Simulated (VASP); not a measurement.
# CmSb (Cmcm) in VASP: single point with PBEsol

Aim: the single point of CmSb with PBEsol.

Everything below comes from runs of VASP 6.6.1. Logs are shortened: lines on timing, memory, paths and dates and some standing lists are left out, and cuts for length are marked.

### Step 1. The cell of the first run

Symmetry: Cmcm, No. 63, orthorhombic system. The conventional cell has a = 4.156 Å, b = 11.697 Å, c = 4.727 Å, α = 90.00°, β = 90.00°, γ = 90.00°. Within 4.4 Å of Cm (site symmetry m2m) lie 7 Sb at 3.10 to 3.44 Å and 8 Cm at 3.69 to 4.36 Å. Sb (site symmetry m2m) has 7 Cm at 3.10 to 3.44 Å and 4 Sb at 3.56 to 4.16 Å within 4.2 Å.

### Step 2. Single point, PBEsol, collinear spin (28.72 Å³/atom)

INCAR reads:

```
SYSTEM = CmSb
PREC = Accurate ; ENCUT = 520
EDIFF = 1E-6 ; ISMEAR = 0
SIGMA = 0.05 ; LREAL = .FALSE.
LASPH = .TRUE. ; NELM = 150
ALGO = Normal ; ISIF = 2
LWAVE = .FALSE. ; LCHARG = .FALSE.
ISPIN = 2 ; MAGMOM = 7.42 7.42 0 0
LORBIT = 11 ; LMAXMIX = 6
GGA = PS ; NBANDS = 35
```

KPOINTS reads:

```
regular mesh
0
G
  4 4 4
  0 0 0
```

POSCAR reads:

```
CmSb
1.0
    2.0781692258     -5.8486095302      0.0000000000
    2.0781692258      5.8486095302      0.0000000000
    0.0000000000      0.0000000000      4.7266653778
Cm Sb
2 2
Direct
    0.8791315981      0.1208684019      0.2500000000
    0.1208684019      0.8791315981      0.7500000000
    0.6137189356      0.3862810644      0.2500000000
    0.3862810644      0.6137189356      0.7500000000
```

Potentials or basis: VASP PAW PBE potentials, release 64 (Cm, Sb).

On the command line:

```bash
$ cat potpaw_PBE.64/Cm/POTCAR potpaw_PBE.64/Sb/POTCAR > POTCAR
$ mpirun -np 1 vasp_std > vasp.out
```

OUTCAR:

```text
SYSTEM = CmSb
   PREC = Accurate
   ENCUT = 520
   EDIFF = 1E-6
   ISMEAR = 0
   LREAL = .FALSE.
   LASPH = .TRUE.
   NELM = 150
   ISIF = 2
   ISPIN = 2
   LORBIT = 11
   GGA = PS

 ion  position               nearest neighbor table
   1  0.879  0.121  0.250-   3 3.10   4 3.15   4 3.15   4 3.15   4 3.15   3 3.44   3 3.44
   2  0.121  0.879  0.750-   4 3.10   3 3.15   3 3.15   3 3.15   3 3.15   4 3.44   4 3.44
   3  0.614  0.386  0.250-   1 3.10   2 3.15   2 3.15   2 3.15   2 3.15   1 3.44   1 3.44   4 3.56
                             4 3.56
   4  0.386  0.614  0.750-   2 3.10   1 3.15   1 3.15   1 3.15   1 3.15   2 3.44   2 3.44   3 3.56
                             3 3.56

  LATTYP: Found a base centered orthorhombic cell.
 ALAT       =     4.1563384516
 B/A-ratio  =     2.8143086028
 C/A-ratio  =     1.1372185958

  Lattice vectors:

 A1 = (   2.0781692258,  -5.8486095302,   0.0000000000)
 A2 = (   2.0781692258,   5.8486095302,   0.0000000000)
 A3 = (   0.0000000000,   0.0000000000,   4.7266653778)

Analysis of symmetry for initial positions (statically):
=====================================================================
 Subroutine PRICEL returns:
 Original cell was already a primitive cell.

 Routine SETGRP: Setting up the symmetry group for a
 base centered orthorhombic supercell.

 Subroutine GETGRP returns: Found  8 space group operations
 (whereof  4 operations were pure point group operations)
 out of a pool of  8 trial point group operations.

The static configuration has the point symmetry C_2h.
 The point group associated with its full space group is D_2h.

Analysis of symmetry for dynamics (positions and initial velocities):
=====================================================================
 Subroutine PRICEL returns:
 Original cell was already a primitive cell.

 Routine SETGRP: Setting up the symmetry group for a
 base centered orthorhombic supercell.

 Subroutine GETGRP returns: Found  8 space group operations
 (whereof  4 operations were pure point group operations)
 out of a pool of  8 trial point group operations.

The dynamic configuration has the point symmetry C_2h.
 The point group associated with its full space group is D_2h.

Analysis of structural, dynamic, and magnetic symmetry:
[... 137 lines left out ...]
   GGA     = PS    functional components
   LHFCALC =     F    Hartree Fock is set to
   AEXX    =    0.0000 exact exchange contribution
   IVDW    =     0    specifies the selected vdW correction
   LEPSILON=     F    determine dielectric tensor
   LRPA    =     F    only Hartree local field effects (RPA)
 spin polarized calculation
 Gauss-broadening in eV      SIGMA  =   0.05
  energy-cutoff  :      520.00
  volume of cell :      114.90
 maximum number of plane-waves:      3108
 NGX is ok and might be reduce to    48
   NGX = 23   NGY = 23   NGZ = 17

 number of electron      46.0000002 magnetization       9.8367433

 number of electron      46.0000002 magnetization      13.9611753

 Free energy of the ion-electron system (eV)
  ---------------------------------------------------
  ext. energy  EPLUGINS =         0.00000000
  ---------------------------------------------------
  free energy    TOTEN  =       -48.74006388 eV

  energy without entropy =      -48.73836117  energy(sigma->0) =      -48.73921252

 E-fermi :   8.7931     XC(G=0): -10.6461

 val. band max:        8.7528574941   @ k =   0.2500   0.0000   0.0000
 cond. band min:       8.8149286669   @ k =   0.0000   0.0000   0.0000
 fundamental gap:      0.0620711727
 Fermi energy:         8.7930902439

 spin component 1

 k-point     1 :       0.0000    0.0000    0.0000
  band No.  band energies     occupation
      1     -43.3725      1.00000
      2     -43.3591      1.00000
      3     -13.3968      1.00000
      4     -13.3322      1.00000
      5     -13.1487      1.00000
      6     -13.1293      1.00000
[... 787 lines left out ...]
     34      10.9796      0.00000
     35      12.3596      0.00000
 Fermi energy:         8.7930902439

 spin component 2

 k-point     1 :       0.0000    0.0000    0.0000
  band No.  band energies     occupation
      1     -39.7430      1.00000
      2     -39.7261      1.00000
      3     -10.7978      1.00000
      4     -10.7280      1.00000
      5     -10.4884      1.00000
      6     -10.4761      1.00000
[... 787 lines left out ...]
     34      12.1534      0.00000
     35      13.3645      0.00000

------------------------ aborting loop because EDIFF is reached ----------------------------------------

  FORCE on cell =-STRESS in cart. coord.  units (eV):
  Direction    XX          YY          ZZ          XY          YZ          ZX
  --------------------------------------------------------------------------------------
  -------------------------------------------------------------------------------------
  Total       -1.2674720     -1.3034224     -1.2896450      0.0000000      0.0000000      0.0000000
  in kB      -17.6738259    -18.1751229    -17.9830094      0.0000000      0.0000000      0.0000000
  external PRESSURE =     -17.9439861 kB  Pullay stress =       0.0000000 kB

 VOLUME and BASIS-vectors are now :
 -----------------------------------------------------------------------------
  energy-cutoff  :      520.00
  volume of cell :      114.90
      direct lattice vectors                 reciprocal lattice vectors
     2.078169226 -5.848609530  0.000000000     0.240596383 -0.085490405  0.000000000
     2.078169226  5.848609530  0.000000000     0.240596383  0.085490405  0.000000000
     0.000000000  0.000000000  4.726665378     0.000000000  0.000000000  0.211565643

 POSITION                                       TOTAL-FORCE (eV/Angst)
 -----------------------------------------------------------------------------------
      2.07817     -4.43479      1.18167         0.000000     -0.004090     -0.000000
      2.07817      4.43479      3.54500         0.000000      0.004090      0.000000
      2.07817     -1.33020      1.18167         0.000000      0.014033     -0.000000
      2.07817      1.33020      3.54500         0.000000     -0.014033     -0.000000
 -----------------------------------------------------------------------------------
    total drift:                               -0.000000     -0.000000     -0.000000

  FREE ENERGIE OF THE ION-ELECTRON SYSTEM (eV)
  ---------------------------------------------------
  free  energy   TOTEN  =       -48.7400638799 eV

  energy  without entropy=      -48.7383611677  energy(sigma->0) =      -48.73921252

 total charge

# of ion       s       p       d       f       tot
--------------------------------------------------
    1        2.163   6.210   0.741   7.017  16.131
    2        2.163   6.210   0.741   7.017  16.131
    3        1.132   1.376   0.025   0.000   2.532
    4        1.132   1.376   0.025   0.000   2.532
--------------------------------------------------
tot          6.589  15.172   1.532  14.033  37.326

 magnetization (x)

# of ion       s       p       d       f       tot
--------------------------------------------------
    1        0.026  -0.100   0.186   6.623   6.735
    2        0.026  -0.100   0.186   6.623   6.735
    3       -0.008  -0.087   0.007   0.000  -0.088
    4       -0.008  -0.087   0.007   0.000  -0.088
--------------------------------------------------
tot          0.036  -0.373   0.386  13.245  13.293
```

OSZICAR:

```text
N       E                     dE             d eps       ncg     rms          rms(c)
DAV:   1     0.390197635934E+03    0.39020E+03   -0.19675E+04  2940   0.154E+03
[... 34 lines left out ...]
DAV:  36    -0.487401938606E+02    0.16388E-03   -0.22848E-04  4004   0.141E-01    0.662E-02
DAV:  37    -0.487401102228E+02    0.83638E-04   -0.10329E-04  4688   0.912E-02    0.724E-02
DAV:  38    -0.487400715494E+02    0.38673E-04   -0.67415E-05  3816   0.797E-02    0.348E-02
DAV:  39    -0.487400799613E+02   -0.84119E-05   -0.18157E-05  4491   0.404E-02    0.441E-02
DAV:  40    -0.487400676959E+02    0.12265E-04   -0.17930E-05  3774   0.474E-02    0.169E-02
DAV:  41    -0.487400641097E+02    0.35862E-05   -0.12267E-05  4672   0.293E-02    0.632E-03
DAV:  42    -0.487400638799E+02    0.22986E-06   -0.35867E-06  3055   0.180E-02
   1 F= -.48740064E+02 E0= -.48739213E+02  d E =-.170271E-02  mag=    13.9618
```

Wall time 11 min (1 thread of Intel Xeon Platinum 8259CL at 2.50GHz (Skylake/Cascade Lake), shared host); peak memory 0.44 GiB.

What came out:

- Free energy: -48.7401 eV
- Pressure: -1.8 GPa
- Largest force: 0.014 eV/Å
- Band gap on the k mesh: zero (filled and empty bands overlap)
- Net moment: 13.96 μB per cell
- Site moments: Cm +6.74; Sb -0.09 μB
- Valence electrons inside the program's atomic spheres: Cm 16.13; Sb 2.53

Forces in eV/Å, atoms in the order of the input:
```
Cm   0.000 -0.004  0.000
Cm   0.000  0.004  0.000
Sb   0.000  0.014  0.000
Sb   0.000 -0.014  0.000
```

Levels at points of the mesh, in eV from the Fermi level:
Spin up:
```tsv
k point	band 26	band 27	band 28	band 29	band 30	band 31	band 32	band 33	band 34	band 35
(0.00, 0.00, 0.00)	-1.34	-1.25	-0.51	-0.34	-0.21	0.02	1.20	1.60	1.86	2.20
(0.50, 0.00, 0.00)	-2.64	-2.63	-2.53	-1.90	0.04	0.76	1.33	2.50	3.29	3.46
(0.50, 0.50, 0.00)	-2.08	-1.44	-1.06	-0.46	-0.11	0.44	1.13	1.34	1.54	2.29
(0.00, 0.00, 0.50)	-2.64	-2.06	-2.06	-1.91	-1.91	1.19	1.19	2.46	2.46	3.40
(0.50, 0.00, 0.50)	-2.61	-1.89	-1.89	-1.53	-1.53	1.40	1.40	2.05	2.05	2.85
(0.50, 0.50, 0.50)	-2.73	-1.52	-1.52	-1.39	-1.39	1.40	1.40	2.19	2.19	3.57
```
Spin down:
```tsv
k point	band 13	band 14	band 15	band 16	band 17	band 18	band 19	band 20
(0.00, 0.00, 0.00)	-0.97	-0.87	-0.69	-0.39	0.26	0.47	0.50	0.73
(0.50, 0.00, 0.00)	-3.07	-2.90	-1.63	-0.20	0.57	0.65	0.67	0.73
(0.50, 0.50, 0.00)	-1.84	-0.86	-0.77	-0.46	-0.26	0.61	0.65	0.77
(0.00, 0.00, 0.50)	-1.80	-1.80	-1.58	-1.58	0.56	0.56	0.77	0.77
(0.50, 0.00, 0.50)	-2.19	-2.19	-1.18	-1.18	0.52	0.52	0.71	0.71
(0.50, 0.50, 0.50)	-1.38	-1.38	-1.12	-1.12	0.59	0.59	0.77	0.77
```

Caveat: the k points lie up to 0.40 Å⁻¹ apart; the magnetic or orbital state may not be the lowest; the PAW data sets were made with another functional, which shifts forces and pressure a little; spin-orbit coupling is left out, which moves the levels of the heavy elements.

The gap in the log of VASP goes by the Fermi energy; the results here count the filled bands.